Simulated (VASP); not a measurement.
A run of VASP 6.6.1 is set up as follows.

The input POSCAR:

```
TiO2
1.0
    5.5619878339      0.0000000000      0.0000000000
   -2.7809939170      4.8168227597      0.0000000000
    0.0000000000      0.0000000000      6.0602250626
Ti O
3 6
Direct
    0.4661652025      0.0000000000      0.3333333333
    0.0000000000      0.4661652025      0.6666666667
    0.5338347975      0.5338347975      0.0000000000
    0.4189423308      0.2717377456      0.2136010424
    0.7282622544      0.1472045851      0.5469343757
    0.8527954149      0.5810576692      0.8802677091
    0.2717377456      0.4189423308      0.7863989576
    0.1472045851      0.7282622544      0.4530656243
    0.5810576692      0.8527954149      0.1197322909
```

Contents of INCAR.step1:

```
ALGO     = Normal         # electronic algorithm
EDIFF    = 1E-4           # SCF threshold, eV
ENCUT    = 520            # plane-wave cutoff, eV
GGA      = PE             # functional
ISMEAR   = 0              # smearing method
LASPH    = True           # aspherical terms in the spheres
LCHARG   = False          # write CHGCAR
LREAL    = False          # projectors in reciprocal space
LWAVE    = True           # write WAVECAR
NBANDS   = 46             # bands
NELM     = 60             # most SCF steps
PREC     = Accurate       # precision mode
SIGMA    = 0.02           # smearing width, eV
```

INCAR.step2

```
ALGO     = Normal         # electronic algorithm
EDIFF    = 1E-7           # SCF threshold, eV
ENCUT    = 520            # plane-wave cutoff, eV
ISIF     = 2              # what is computed and relaxed
ISMEAR   = 0              # smearing method
ISTART   = 1            
LASPH    = True           # aspherical terms in the spheres
LCHARG   = False          # write CHGCAR
LMIXTAU  = True         
LREAL    = False          # projectors in reciprocal space
LWAVE    = False          # write WAVECAR
METAGGA  = R2SCAN         # meta-GGA
NBANDS   = 46             # bands
NELM     = 60             # most SCF steps
PREC     = Accurate       # precision mode
SIGMA    = 0.02           # smearing width, eV
```

Contents of KPOINTS:

```
k-points
0
Gamma
  6 6 4
```

Potentials or basis: VASP PAW PBE potentials, release 64 (Ti_sv, O).

Run with:

```console
$ cat potpaw_PBE.64/Ti_sv/POTCAR potpaw_PBE.64/O/POTCAR > POTCAR
$ cp INCAR.step1 INCAR
$ mpirun -np 1 vasp_std > vasp.out
$ cp INCAR.step2 INCAR
$ mpirun -np 1 vasp_std > vasp.out
```

**Question.** Predict the largest force.

**Answer.** 0.067 eV/Å.

**Question.** Estimate the band gap on the k mesh.

**Answer.** 4.05 eV.

**Question.** What does it give for the pressure?

**Answer.** 0.7 GPa.

Forces on the atoms (eV/Å):
```
Ti  -0.014  0.000  0.000
Ti   0.007 -0.012  0.000
Ti   0.007  0.012  0.000
O   -0.055  0.002  0.038
O    0.026 -0.048  0.038
O    0.029  0.047  0.038
O    0.029 -0.047 -0.038
O   -0.055 -0.002 -0.038
O    0.026  0.048 -0.038
```

Caveat: the PAW data sets were made with another functional, which shifts forces and pressure a little. A k mesh can miss the band edges.

Time and hardware: the r2SCAN single point behind this (9 atoms in its input) needed 35 min on one MPI rank of Intel Xeon 8259CL. The host was shared with other jobs, which can slow a run.
